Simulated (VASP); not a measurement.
# Sr (I4/mcm) in VASP: single point with PBEsol

Aim: the single point of Sr with PBEsol.

All numbers are computed with VASP 6.6.1; they aren't measurements. Logs are shortened: lines on timing, memory, paths and dates and some standing lists are left out, and cuts for length are marked.

## (1) The cell of the first run

The structure is tetragonal, space group I4/mcm (No. 140). The conventional cell has a = 8.195 Å, b = 8.195 Å, c = 7.263 Å, α = 90.00°, β = 90.00°, γ = 90.00°. Within 4.9 Å of Sr (site symmetry m2m) lie 11 Sr at 3.70 to 4.47 Å.

## (2) Single point, PBEsol (strained)

File INCAR:

```
PREC = Accurate
ENCUT = 520
EDIFF = 1E-7
ISMEAR = 0
SIGMA = 0.1
LREAL = False
LASPH = True
NELM = 60
ALGO = Fast
ISIF = 2
LWAVE = False
LCHARG = False
GGA = PS
NBANDS = 28
```

File KPOINTS:

```
regular mesh
0
Gamma
  8 8 8
```

File POSCAR:

```
Sr
1.0
   -4.0972916985      4.0972916985      3.6314596690
    4.0972916985     -4.0972916985      3.6314596690
    4.0972916985      4.0972916985     -3.6314596690
Sr
4
Direct
    0.1594483589      0.6594483589      0.8188967078
    0.8405516411      0.3405516411      0.1811032922
    0.6594483589      0.8405516411      0.5000000000
    0.3405516411      0.1594483589      0.5000000000
```

Potentials or basis: VASP PAW PBE potentials, release 64 (Sr_sv).

Command:

```console
cat potpaw_PBE.64/Sr_sv/POTCAR > POTCAR
mpirun -np 1 vasp_std > vasp.out
```

OUTCAR:

```text
PREC = Accurate
   ENCUT = 520
   EDIFF = 1E-7
   ISMEAR = 0
   LREAL = False
   LASPH = True
   NELM = 60
   ISIF = 2
   GGA = PS

 ion  position               nearest neighbor table
   1  0.159  0.659  0.819-   2 3.70   2 4.19   2 4.19   4 4.36   3 4.36   3 4.36   4 4.36   4 4.47
                             3 4.47   3 4.47   4 4.47
   2  0.841  0.341  0.181-   1 3.70   1 4.19   1 4.19   4 4.36   3 4.36   4 4.36   3 4.36   3 4.47
                             4 4.47   4 4.47   3 4.47
   3  0.659  0.841  0.500-   4 3.70   4 4.19   4 4.19   2 4.36   1 4.36   2 4.36   1 4.36   1 4.47
                             2 4.47   1 4.47   2 4.47
   4  0.341  0.159  0.500-   3 3.70   3 4.19   3 4.19   2 4.36   1 4.36   2 4.36   1 4.36   1 4.47
                             2 4.47   1 4.47   2 4.47

  LATTYP: Found a body centered tetragonal cell.
 ALAT       =     8.1945833970
 C/A-ratio  =     0.8863073308

  Lattice vectors:

 A1 = (  -4.0972916985,   4.0972916985,   3.6314596690)
 A2 = (   4.0972916985,  -4.0972916985,   3.6314596690)
 A3 = (   4.0972916985,   4.0972916985,  -3.6314596690)

Analysis of symmetry for initial positions (statically):
=====================================================================
 Subroutine PRICEL returns:
 Original cell was already a primitive cell.

 Routine SETGRP: Setting up the symmetry group for a
 body centered tetragonal supercell.

 Subroutine GETGRP returns: Found 16 space group operations
 (whereof  8 operations were pure point group operations)
 out of a pool of 16 trial point group operations.

The static configuration has the point symmetry C_4h.
 The point group associated with its full space group is D_4h.

Analysis of symmetry for dynamics (positions and initial velocities):
=====================================================================
 Subroutine PRICEL returns:
 Original cell was already a primitive cell.

 Routine SETGRP: Setting up the symmetry group for a
 body centered tetragonal supercell.

 Subroutine GETGRP returns: Found 16 space group operations
 (whereof  8 operations were pure point group operations)
 out of a pool of 16 trial point group operations.

The dynamic configuration has the point symmetry C_4h.
 The point group associated with its full space group is D_4h.

 Subroutine INISYM returns: Found 16 space group operations
 (whereof  8 operations are pure point group operations),
 and found     1 'primitive' translations

[... 100 lines left out ...]
   EDIFFG = 0.1E-05   stopping-criterion for IOM
   NSW    =      0    number of steps for IOM
   IBRION =     -1    ionic relax: 0-MD 1-quasi-New 2-CG
   NFREE  =      0    steps in history (QN), initial steepest desc. (CG)
   ISIF   =      2    stress and relaxation
   ISYM   =      2    0-nonsym 1-usesym 2-fastsym
   POTIM  = 0.5000    time-step for ionic-motion
   TEBEG  =    0.0;   TEEND  =   0.0 temperature during run
   PSTRESS=    0.0 pullay stress
   NELECT =      40.0000    total number of electrons
   NUPDOWN=      -1.0000    fix difference up-down
   EMIN   =  10.00;   EMAX   =-10.00  energy-range for DOS
   EFERMI =   0.00;   METHOD = LEGACY
   ISMEAR =     0;   SIGMA  =   0.10  broadening in eV -4-tet -1-fermi 0-gaus
   EFERMI_NEDOS =   21; number of points for ismear=-14 and -15
   IALGO  =     68    algorithm
   IMIX   =      4    mixing-type and parameters
     AMIX     =   0.40;   BMIX     =  1.00
     AMIX_MAG =   1.60;   BMIX_MAG =  1.00
  volume/ion in A,a.u.               =      60.96       411.41
  Fermi-wavevector in a.u.,A,eV,Ry     =   0.896155  1.693488 10.926756  0.803094
  Thomas-Fermi vector in A             =   2.018578
   LORBIT       =      0    0 simple, 1 ext, 2 COOP (PROOUT), +10 PAW based schemes
   GGA     = PS    functional components
   LHFCALC =     F    Hartree Fock is set to
   AEXX    =    0.0000 exact exchange contribution
   IVDW    =     0    specifies the selected vdW correction
   LEPSILON=     F    determine dielectric tensor
   LRPA    =     F    only Hartree local field effects (RPA)
 non-spin polarized calculation
 RMM-DIIS sequential band-by-band and
 Gauss-broadening in eV      SIGMA  =   0.10
  energy-cutoff  :      520.00
  volume of cell :      243.86
 maximum number of plane-waves:      6595
 NGX is ok and might be reduce to    54

 number of electron      40.0000000 magnetization

 Free energy of the ion-electron system (eV)
  ---------------------------------------------------
  ext. energy  EPLUGINS =         0.00000000
  ---------------------------------------------------
  free energy    TOTEN  =        -6.63716801 eV

  energy without entropy =       -6.61531980  energy(sigma->0) =       -6.62624391

 E-fermi :   1.0993     XC(G=0):  -7.0717

 val. band max:        1.0984355984   @ k =  -0.3750   0.5000   0.2500
 cond. band min:       1.1217360471   @ k =   0.5000   0.5000   0.0000
 fundamental gap:      0.0233004487
 Fermi energy:         1.0993161363

 k-point     1 :       0.0000    0.0000    0.0000
  band No.  band energies     occupation
      1     -35.5776      2.00000
      2     -35.5658      2.00000
      3     -35.5509      2.00000
      4     -35.5509      2.00000
      5     -17.7052      2.00000
      6     -17.6581      2.00000
[... 733 lines left out ...]
     27       2.8894      0.00000
     28       2.9371      0.00000

 [... further k-points ...]

------------------------ aborting loop because EDIFF is reached ----------------------------------------

  FORCE on cell =-STRESS in cart. coord.  units (eV):
  Direction    XX          YY          ZZ          XY          YZ          ZX
  --------------------------------------------------------------------------------------
  -------------------------------------------------------------------------------------
  Total       -0.2280966     -0.2280966     -1.9506214      0.0000000     -0.0000000      0.0000000
  in kB       -1.4986301     -1.4986301    -12.8158847      0.0000000     -0.0000000      0.0000000
  external PRESSURE =      -5.2710483 kB  Pullay stress =       0.0000000 kB

 VOLUME and BASIS-vectors are now :
 -----------------------------------------------------------------------------
  energy-cutoff  :      520.00
  volume of cell :      243.86
      direct lattice vectors                 reciprocal lattice vectors
    -4.097291699  4.097291699  3.631459669     0.000000000  0.122031829  0.137685682
     4.097291699 -4.097291699  3.631459669     0.122031829  0.000000000  0.137685682
     4.097291699  4.097291699 -3.631459669     0.122031829  0.122031829  0.000000000

 POSITION                                       TOTAL-FORCE (eV/Angst)
 -----------------------------------------------------------------------------------
      5.40390      1.30661      0.00000         0.266352      0.266352      0.000000
     -1.30661      2.79068      3.63146        -0.266352     -0.266352     -0.000000
      2.79068      1.30661      3.63146        -0.266352      0.266352     -0.000000
      1.30661      2.79068      0.00000         0.266352     -0.266352      0.000000
 -----------------------------------------------------------------------------------
    total drift:                               -0.000018      0.000006      0.000029

  FREE ENERGIE OF THE ION-ELECTRON SYSTEM (eV)
  ---------------------------------------------------
  free  energy   TOTEN  =        -6.6371680120 eV

  energy  without entropy=       -6.6153198048  energy(sigma->0) =       -6.62624391
```

OSZICAR:

```text
N       E                     dE             d eps       ncg     rms          rms(c)
DAV:   1     0.272458284688E+03    0.27246E+03   -0.18162E+04  3328   0.119E+03
DAV:   2     0.190899406672E+02   -0.25337E+03   -0.24996E+03  3804   0.288E+02
DAV:   3    -0.511573059446E+01   -0.24206E+02   -0.23976E+02  5328   0.621E+01
[... 21 lines left out ...]
RMM:  25    -0.663716756901E+01   -0.17292E-06   -0.17297E-06  2966   0.179E-03    0.105E-03
RMM:  26    -0.663716769990E+01   -0.13090E-06   -0.14420E-06  2720   0.151E-03    0.108E-03
RMM:  27    -0.663716781858E+01   -0.11868E-06   -0.12639E-06  2562   0.136E-03    0.107E-03
RMM:  28    -0.663716791501E+01   -0.96422E-07   -0.10541E-06  2468   0.126E-03    0.971E-04
RMM:  29    -0.663716801200E+01   -0.96997E-07   -0.98307E-07  2604   0.122E-03
   1 F= -.66371680E+01 E0= -.66262439E+01  d E =-.218482E-01
```

stdout:

```text
POSCAR found type information on POSCAR Sr
[... 42 lines left out ...]
 num prob  num prob  num prob  num prob  num prob  num prob  num prob  num prob  num prob  num prob  num prob  num prob  num prob  num prob  num prob  num prob  num prob  num prob
```

Run time: 11 min. Hardware: 1 thread of Intel Xeon 6975P-C (Granite Rapids), shared host; peak memory 0.57 GiB.

What came out:

```yaml
Free_energy: -6.6372 eV
Pressure: -0.5 GPa
Largest_force: 0.377 eV/Å
Band_gap_on_the_k_mesh: zero (bands 20 and 21 overlap by 0.56 eV)
```

Forces in eV/Å, atoms in the order of the input:
```
Sr   0.266  0.266  0.000
Sr  -0.266 -0.266  0.000
Sr  -0.266  0.266  0.000
Sr   0.266 -0.266  0.000
```

Caveat: the cell differs from its parent crystal (strained); the PAW data sets were made with another functional, which shifts forces and pressure a little.

The gap in the log of VASP goes by the Fermi energy; the results here count the filled bands.